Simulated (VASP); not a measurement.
Runs of VASP 6.6.1 on TiC. The structure is that of space group I4/mmm (No. 139), or close to it. The cells are those of the table. 

```tsv
cell	gap on the mesh (eV)	pressure (GPa)
a = 3.218, b = 3.218, c = 4.195 Å, 4 atoms	none	-17.6
a = 3.218, b = 3.218, c = 4.139 Å, 4 atoms	none	-14.0
a = 3.157, b = 3.157, c = 4.190 Å, 4 atoms	none	(a)
a = 3.157, b = 3.157, c = 4.224 Å, 4 atoms	none	-13.0
```

Alike in all rows: task single point; level PBEsol; potentials or basis VASP PAW PBE potentials, release 64 (Ti_sv, C); no spin polarisation; k mesh 18 × 18 × 12; cutoff (eV) 520; smearing gaussian 0.1 eV.

Problem. Fill in the values left out.

Solution. (a) -10.9.

Caveats: the PAW data sets were made with another functional, which shifts forces and pressure a little; the stress differs along the axes, from -27 to 0 GPa (at least some runs); the stress differs along the axes, from -26 to 9 GPa (at least some runs); the stress differs along the axes, from -19 to 5 GPa (at least some runs); the stress differs along the axes, from -20 to 0 GPa (at least some runs).

A gap of «none» marks levels without a gap at the run's occupations.

Timing: 4 timed runs behind this (PBEsol single point; inputs of 4 atoms) took 3.1 to 4.1 min of wall time each, on one MPI rank of AMD EPYC 9R45 (Zen 5). Launch command: `mpirun -np 1 vasp_std > vasp.out`. The hosts were shared with other jobs, which can slow a run.
